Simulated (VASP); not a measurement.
# WSe2 (P6_3/mmc) in VASP: single point with PBE

Aim: the single point of WSe2 with PBE.

Program: VASP 6.6.1. These are calculated values, not measurements. Logs are shortened: lines on timing, memory, paths and dates and some standing lists are left out, and cuts for length are marked.

### Step 1. The cell of the first run

Symmetry: P6_3/mmc, No. 194, hexagonal system. Conventional cell: a = 3.250 Å, b = 3.250 Å, c = 12.826 Å, α = 90.00°, β = 90.00°, γ = 120.00°. W (site symmetry -6m2) has 6 Se at 2.51 Å and 6 W at 3.25 Å within 3.3 Å. Within 3.4 Å of Se (site symmetry 3m) lie 3 W at 2.51 Å and 7 Se at 3.25 to 3.33 Å.

### Step 2. Single point, PBE

INCAR

```
PREC = Accurate ; ENCUT = 500
EDIFF = 1E-6 ; ISMEAR = -1
SIGMA = 0.01 ; LREAL = F
LASPH = T ; NELM = 120
ALGO = Normal ; ISIF = 2
LWAVE = F ; LCHARG = T
GGA = PE ; LELF = T
LVHAR = T ; NBANDS = 35
GGA_COMPAT = F
```

KPOINTS

```
regular mesh
0
Gamma
  10 10 3
```

POSCAR

```
WSe2
1.0
    3.2499273814      0.0000000283      0.0000000000
   -1.6249637152      2.8145196586      0.0000000000
    0.0000000000      0.0000000000     12.8261208339
W Se
2 4
Direct
    0.6666666667      0.3333333333      0.7500000000
    0.3333333333      0.6666666667      0.2500000000
    0.3333333333      0.6666666667      0.8799483383
    0.6666666667      0.3333333333      0.3799483383
    0.3333333333      0.6666666667      0.6200516617
    0.6666666667      0.3333333333      0.1200516617
```

Potentials or basis: VASP PAW PBE potentials, release 64 (W_sv, Se).

The run is started by

```sh
cat potpaw_PBE.64/W_sv/POTCAR potpaw_PBE.64/Se/POTCAR > POTCAR
mpirun -np 1 vasp_std > vasp.out
```

OUTCAR:

```text
PREC = Accurate
   ENCUT = 500
   EDIFF = 1E-6
   ISMEAR = -1
   LREAL = F
   LASPH = T
   NELM = 120
   ISIF = 2
   GGA = PE

 ion  position               nearest neighbor table
   1  0.667  0.333  0.750-   3 2.51   5 2.51   3 2.51   5 2.51   3 2.51   5 2.51
   2  0.333  0.667  0.250-   4 2.51   6 2.51   4 2.51   6 2.51   4 2.51   6 2.51
   3  0.333  0.667  0.880-   1 2.51   1 2.51   1 2.51
   4  0.667  0.333  0.380-   2 2.51   2 2.51   2 2.51
   5  0.333  0.667  0.620-   1 2.51   1 2.51   1 2.51
   6  0.667  0.333  0.120-   2 2.51   2 2.51   2 2.51

  LATTYP: Found a hexagonal cell.
 ALAT       =     3.2499273814
 C/A-ratio  =     3.9465869014

  Lattice vectors:

 A1 = (   3.2499273814,   0.0000000283,   0.0000000000)
 A2 = (  -1.6249637152,   2.8145196586,   0.0000000000)
 A3 = (   0.0000000000,   0.0000000000,  12.8261208339)

Analysis of symmetry for initial positions (statically):
=====================================================================
 Subroutine PRICEL returns:
 Original cell was already a primitive cell.

 Routine SETGRP: Setting up the symmetry group for a
 hexagonal supercell.

 Subroutine GETGRP returns: Found 24 space group operations
 (whereof 12 operations were pure point group operations)
 out of a pool of 24 trial point group operations.

The static configuration has the point symmetry D_3d.
 The point group associated with its full space group is D_6h.

Analysis of symmetry for dynamics (positions and initial velocities):
=====================================================================
 Subroutine PRICEL returns:
 Original cell was already a primitive cell.

 Routine SETGRP: Setting up the symmetry group for a
 hexagonal supercell.

 Subroutine GETGRP returns: Found 24 space group operations
 (whereof 12 operations were pure point group operations)
 out of a pool of 24 trial point group operations.

The dynamic configuration has the point symmetry D_3d.
 The point group associated with its full space group is D_6h.

 Subroutine INISYM returns: Found 24 space group operations
 (whereof 12 operations are pure point group operations),
 and found     1 'primitive' translations

----------------------------------------------------------------------------------------

                                     Primitive cell

  volume of cell :     117.3203

  direct lattice vectors                    reciprocal lattice vectors
     3.249927381  0.000000028  0.000000000     0.307699181  0.177650209  0.000000000
    -1.624963715  2.814519659  0.000000000    -0.000000003  0.355300412  0.000000000
     0.000000000  0.000000000 12.826120834     0.000000000  0.000000000  0.077965896

  length of vectors
     3.249927381  3.249927381 12.826120834     0.355300412  0.355300412  0.077965896

  position of ions in fractional coordinates (direct lattice)
     0.666666667  0.333333333  0.750000000
     0.333333333  0.666666667  0.250000000
     0.333333333  0.666666667  0.879948338
     0.666666667  0.333333333  0.379948338
     0.333333333  0.666666667  0.620051662
     0.666666667  0.333333333  0.120051662

  ion indices of the primitive-cell ions
   primitive index   ion index
                 1           1
                 2           2
                 3           3
                 4           4
                 5           5
                 6           6

----------------------------------------------------------------------------------------

 KPOINTS: regular mesh

Automatic generation of k-mesh.
 Grid dimensions read from file:
 generate k-points for:   10   10    3

 Generating k-lattice:

  Cartesian coordinates                     Fractional coordinates (reciprocal lattice)
     0.030769918  0.017765021  0.000000000     0.100000000 -0.000000000  0.000000000
    -0.000000000  0.035530041  0.000000000     0.000000000  0.100000000  0.000000000
     0.000000000  0.000000000  0.025988632     0.000000000  0.000000000  0.333333333

  Length of vectors
     0.035530041  0.035530041  0.025988632

  Shift w.r.t. Gamma in fractional coordinates (k-lattice)
     0.000000000  0.000000000  0.000000000

 Subroutine IBZKPT returns following result:
 ===========================================

 Found     28 irreducible k-points:

 Following reciprocal coordinates:
            Coordinates               Weight
  0.000000  0.000000  0.000000      1.000000
  0.100000  0.000000  0.000000      6.000000
  0.200000  0.000000  0.000000      6.000000
  0.300000  0.000000  0.000000      6.000000
  0.400000  0.000000  0.000000      6.000000
  0.500000  0.000000  0.000000      3.000000
[... 16 lines left out ...]
  0.300000  0.100000  0.333333     24.000000
  0.400000  0.100000  0.333333     24.000000
 [... further k-points ...]
   k-points           NKPTS =     28   k-points in BZ     NKDIM =     28   number of bands    NBANDS=     35
   number of dos      NEDOS =    301   number of ions     NIONS =      6
   total plane-waves  NPLWV =  55296
   dimension x,y,z NGX =    24 NGY =   24 NGZ =   96
   dimension x,y,z NGXF=    48 NGYF=   48 NGZF=  192
   ions per type =               2   4
   NGX,Y,Z   is equivalent  to a cutoff of  12.28, 12.28, 12.44 a.u.
   NGXF,Y,Z  is equivalent  to a cutoff of  24.55, 24.55, 24.89 a.u.
 SYSTEM =  unknown system
   PREC   = accura    normal or accurate (medium, high low for compatibility)
   ISTART =      0    job   : 0-new  1-cont  2-samecut
   ICHARG =      2    charge: 1-file 2-atom 10-const
   ISPIN  =      1    spin polarized calculation?
   LNONCOLLINEAR =      F non collinear calculations
   LSORBIT =      F    spin-orbit coupling
   LASPH  =      T    aspherical Exc in radial PAW
   ENCUT  =  500.0 eV  36.75 Ry    6.06 a.u.   5.93  5.93 23.38*2*pi/ulx,y,z
   NELM   =    120;   NELMIN=  2; NELMDL= -5     # of ELM steps
   EDIFF  = 0.1E-05   stopping-criterion for ELM
   LREAL  =      F    real-space projection
   EDIFFG = 0.1E-04   stopping-criterion for IOM
   NSW    =      0    number of steps for IOM
   IBRION =     -1    ionic relax: 0-MD 1-quasi-New 2-CG
   NFREE  =      0    steps in history (QN), initial steepest desc. (CG)
   ISIF   =      2    stress and relaxation
   ISYM   =      2    0-nonsym 1-usesym 2-fastsym
   POTIM  = 0.5000    time-step for ionic-motion
   TEBEG  =    0.0;   TEEND  =   0.0 temperature during run
   PSTRESS=    0.0 pullay stress
   NELECT =      52.0000    total number of electrons
   NUPDOWN=      -1.0000    fix difference up-down
   EMIN   =  10.00;   EMAX   =-10.00  energy-range for DOS
   EFERMI =   0.00;   METHOD = LEGACY
   ISMEAR =    -1;   SIGMA  =   0.01  broadening in eV -4-tet -1-fermi 0-gaus
   EFERMI_NEDOS =   21; number of points for ismear=-14 and -15
   IALGO  =     38    algorithm
   IMIX   =      4    mixing-type and parameters
     AMIX     =   0.40;   BMIX     =  1.00
     AMIX_MAG =   1.60;   BMIX_MAG =  1.00
  volume/ion in A,a.u.               =      19.55       131.95
  Fermi-wavevector in a.u.,A,eV,Ry     =   1.248202  2.358760 21.197987  1.558008
  Thomas-Fermi vector in A             =   2.382299
   LORBIT       =      0    0 simple, 1 ext, 2 COOP (PROOUT), +10 PAW based schemes
   GGA     = PE    functional components
   LHFCALC =     F    Hartree Fock is set to
   AEXX    =    0.0000 exact exchange contribution
   IVDW    =     0    specifies the selected vdW correction
   LEPSILON=     F    determine dielectric tensor
   LRPA    =     F    only Hartree local field effects (RPA)
 non-spin polarized calculation
  energy-cutoff  :      500.00
  volume of cell :      117.32
 maximum number of plane-waves:      3016
 NGX is ok and might be reduce to    24

 number of electron      51.9999995 magnetization

 Free energy of the ion-electron system (eV)
  ---------------------------------------------------
  ext. energy  EPLUGINS =         0.00000000
  ---------------------------------------------------
  free energy    TOTEN  =       -42.98257024 eV

  energy without entropy =      -42.98257024  energy(sigma->0) =      -42.98257024

 E-fermi :   7.0397     XC(G=0): -10.9442

 val. band max:        6.6812954147   @ k =   0.0000   0.0000   0.0000
 cond. band min:       7.6310891568   @ k =   0.2000   0.2000   0.0000
 fundamental gap:      0.9497937421
 Fermi energy:         7.0397193074

 k-point     1 :       0.0000    0.0000    0.0000
  band No.  band energies     occupation
      1     -67.5984      2.00000
      2     -67.5983      2.00000
      3     -31.8819      2.00000
      4     -31.8818      2.00000
      5     -31.7218      2.00000
      6     -31.7218      2.00000
[... 27 lines left out ...]
     34       9.7590      0.00000
     35      11.4157      0.00000

 k-point     2 :       0.1000    0.0000    0.0000
  band No.  band energies     occupation
      1     -67.5972      2.00000
      2     -67.5971      2.00000
      3     -31.8768      2.00000
      4     -31.8768      2.00000
      5     -31.7478      2.00000
      6     -31.7478      2.00000
[... 27 lines left out ...]
     34       9.7792      0.00000
     35      12.2522      0.00000

 k-point     3 :       0.2000    0.0000    0.0000
  band No.  band energies     occupation
      1     -67.5940      2.00000
      2     -67.5940      2.00000
      3     -31.8636      2.00000
      4     -31.8636      2.00000
      5     -31.8155      2.00000
      6     -31.8155      2.00000
[... 27 lines left out ...]
     34      10.3784      0.00000
     35      13.1668      0.00000
[... 723 lines left out ...]
 k-point    23 :       0.3000    0.1000    0.3333
  band No.  band energies     occupation
      1     -67.5880      2.00000
      2     -67.5880      2.00000
      3     -31.9326      2.00000
      4     -31.9326      2.00000
      5     -31.8380      2.00000
      6     -31.8380      2.00000
[... 27 lines left out ...]
     34      11.0685      0.00000
     35      12.3850      0.00000

 k-point    24 :       0.4000    0.1000    0.3333
  band No.  band energies     occupation
      1     -67.5859      2.00000
      2     -67.5859      2.00000
      3     -31.9750      2.00000
      4     -31.9750      2.00000
      5     -31.8288      2.00000
      6     -31.8288      2.00000
[... 27 lines left out ...]
     34      10.7795      0.00000
     35      11.4361      0.00000

 [... further k-points ...]

------------------------ aborting loop because EDIFF is reached ----------------------------------------

  FORCE on cell =-STRESS in cart. coord.  units (eV):
  Direction    XX          YY          ZZ          XY          YZ          ZX
  --------------------------------------------------------------------------------------
  -------------------------------------------------------------------------------------
  Total        6.0637760      6.0637760      6.6333073      0.0000000      0.0000000      0.0000000
  in kB       82.8095563     82.8095563     90.5873232      0.0000000      0.0000000      0.0000000
  external PRESSURE =      85.4021453 kB  Pullay stress =       0.0000000 kB

 VOLUME and BASIS-vectors are now :
 -----------------------------------------------------------------------------
  energy-cutoff  :      500.00
  volume of cell :      117.32
      direct lattice vectors                 reciprocal lattice vectors
     3.249927381  0.000000028  0.000000000     0.307699181  0.177650209  0.000000000
    -1.624963715  2.814519659  0.000000000    -0.000000003  0.355300412  0.000000000
     0.000000000  0.000000000 12.826120834     0.000000000  0.000000000  0.077965896

 POSITION                                       TOTAL-FORCE (eV/Angst)
 -----------------------------------------------------------------------------------
      1.62496      0.93817      9.61959         0.000000     -0.000000      0.000000
     -0.00000      1.87635      3.20653        -0.000000      0.000000      0.000000
     -0.00000      1.87635     11.28632         0.000000     -0.000000      0.590790
      1.62496      0.93817      4.87326         0.000000      0.000000      0.590790
     -0.00000      1.87635      7.95286         0.000000     -0.000000     -0.590790
      1.62496      0.93817      1.53980         0.000000      0.000000     -0.590790
 -----------------------------------------------------------------------------------
    total drift:                               -0.000000      0.000000     -0.000000

  FREE ENERGIE OF THE ION-ELECTRON SYSTEM (eV)
  ---------------------------------------------------
  free  energy   TOTEN  =       -42.9825702433 eV

  energy  without entropy=      -42.9825702433  energy(sigma->0) =      -42.98257024
```

It took 1.7 min on 1 thread of Intel Xeon 8481C, shared host; peak memory 0.27 GiB.

What came out:

| Property | Result |
| --- | --- |
| Free energy | -42.9826 eV |
| Pressure | 8.5 GPa |
| Largest force | 0.591 eV/Å |
| Band gap on the k mesh | 0.95 eV (least direct gap 1.88 eV) |

Forces in eV/Å, atoms in the order of the input:
```
W    0.000  0.000  0.000
W    0.000  0.000  0.000
Se   0.000  0.000  0.591
Se   0.000  0.000  0.591
Se   0.000  0.000 -0.591
Se   0.000  0.000 -0.591
```

Levels at points of the mesh, in eV from the valence-band top:
| k point | band 23 | band 24 | band 25 | band 26 | band 27 | band 28 | band 29 | band 30 |
| --- | --- | --- | --- | --- | --- | --- | --- | --- |
| (0.00, 0.00, 0.00) | -1.49 | -1.24 | -1.06 | 0.00 | 2.74 | 2.74 | 2.80 | 2.80 |
| (0.50, 0.00, 0.00) | -1.51 | -1.35 | -1.34 | -1.06 | 2.25 | 2.29 | 2.36 | 2.78 |

Caveat: the cell stands under pressure; spin-orbit coupling is left out, which moves the levels of the heavy elements; this functional lacks dispersion, which binds layers or chains, so the pressure and a relaxed spacing across them are unreliable. A k mesh can miss the band edges.
